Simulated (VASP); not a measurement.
A run of VASP 6.6.1 is set up as follows.

The input INCAR:

```
PREC     = Accurate       # precision mode
ENCUT    = 600            # plane-wave cutoff, eV
EDIFF    = 1E-6           # SCF threshold, eV
ISMEAR   = 0              # smearing method
SIGMA    = 0.05           # smearing width, eV
LREAL    = False          # projectors in reciprocal space
LASPH    = True           # aspherical terms in the spheres
NELM     = 120            # most SCF steps
ALGO     = Normal         # electronic algorithm
ISIF     = 2              # what is computed and relaxed
LWAVE    = False          # write WAVECAR
LCHARG   = True           # write CHGCAR
GGA      = RE             # functional
LELF     = True           # ELF
LVHAR    = True         
NBANDS   = 15             # bands
GGA_COMPAT= False
```

KPOINTS

```
Automatic mesh
0
Gamma
  8 8 8
```

The input POSCAR:

```
ZrC
1.0
    0.0000000000      2.3309670591      2.3309670591
    2.3309670591      0.0000000000      2.3309670591
    2.3309670591      2.3309670591      0.0000000000
Zr C
1 1
Direct
    0.5000000000      0.5000000000      0.5000000000
    0.0000000000      0.0000000000      0.0000000000
```

Potentials or basis: VASP PAW PBE potentials, release 64 (Zr_sv, C).

The run is started by

```console
$ cat potpaw_PBE.64/Zr_sv/POTCAR potpaw_PBE.64/C/POTCAR > POTCAR
$ mpirun -np 1 vasp_std > vasp.out
```

Task: What does it give for the pressure?

Result: 9.7 GPa.

Task: What does it give for the band gap on the k mesh?

Result: Zero (bands 8 and 9 overlap by 1.32 eV).

Caveat: the cell stands under pressure; the PAW data sets were made with another functional, which shifts forces and pressure a little.

The revPBE single point behind this (2 atoms in its input) took 13 s of wall time on one MPI rank of Intel Xeon 8481C. The host was shared with other jobs.
